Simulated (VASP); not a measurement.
Crystal: Re.

```xyz
1
Lattice="0.0000 1.9750 1.9750 1.9750 0.0000 1.9750 1.9750 1.9750 0.0000" Properties=species:S:1:pos:R:3 pbc="T T T"
Re    0.0000    0.0000    0.0000
```

This isn't the form of Re at room conditions, which is hcp.

Base run:

* Program: VASP 6.6.1
* Functional: r2SCAN
* Potentials or basis: VASP PAW PBE potentials, release 64 (Re)
* Cutoff: 580 eV
* k mesh: 14 × 14 × 14
* Occupations: fermi-dirac, width 0.05 eV
* Spin: no spin polarisation

Its results: band gap on the k mesh zero (an odd number of electrons rules out a gap without spin polarisation); pressure -15.5 GPa.

Task: The run is repeated on the same cell with these changes: functional from r2SCAN to PBE; cutoff from 580 eV to 520 eV. What comes out?

Result: Band gap on the k mesh zero (an odd number of electrons rules out a gap without spin polarisation); pressure -9.8 GPa.

Caveats: the cell stands under tension; spin-orbit coupling is left out, which moves the levels of the heavy elements; the PAW data sets were made with another functional, which shifts forces and pressure a little (at least some runs).

Of two timed runs behind this, the shorter needed 25 s of wall time and the longer 1.7 min, on one MPI rank of AMD EPYC 7R13 (Zen 3). Launch command: `mpirun -np 1 vasp_std > vasp.out`. The hosts were shared with other jobs, which can slow a run.
